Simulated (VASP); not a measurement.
Crystal: Ti.

```
CELL_PARAMETERS angstrom
2.95000 0.00000 0.00000
-1.47500 2.55477 0.00000
0.00000 0.00000 4.68000
ATOMIC_POSITIONS crystal
Ti 0.33333 0.66667 0.25000
Ti 0.66667 0.33333 0.75000
```

- Program: VASP 6.6.1
- Task: relaxation of cell and atoms
- Functional: PBE
- Dispersion: D3(BJ)
- Potentials or basis: VASP PAW PBE potentials, release 64 (Ti_sv)
- Cutoff: 500 eV
- k mesh: 11 × 11 × 6
- Occupations: fermi-dirac, width 0.1 eV
- Spin: no spin polarisation

At the start: pressure -7.3 GPa; volume 17.64 Å³/atom.

Problem. How do energy, volume and symmetry change on relaxing?

Solution. Over 3 steps the energy falls by 27.7 meV/atom and the volume is 16.48 Å³/atom (-6.6 %); space group P6_3/mmc (No. 194, to 0.1 Å) before and after.

Step by step:
```
step  energy change (eV)  largest force (eV/Å)  pressure (GPa)  volume (Å³)
   1              0.0000                0.0000           -7.26        35.27
   2             -0.0240                0.0000            6.50        31.35
   3             -0.0554                0.0000           -0.04        32.96
```

Final structure:
```
CELL_PARAMETERS angstrom
2.88488 0.00000 0.00000
-1.44244 2.49838 0.00000
0.00000 0.00000 4.57284
ATOMIC_POSITIONS crystal
Ti 0.33333 0.66667 0.25000
Ti 0.66667 0.33333 0.75000
```

Cost: the PBE+D3(BJ) cell relaxation behind this (2 atoms in its input) took 2.3 min on one MPI rank of Intel Xeon 8481C. Command: `mpirun -np 1 vasp_std > vasp.out`. The host was shared with other jobs, which can slow a run.
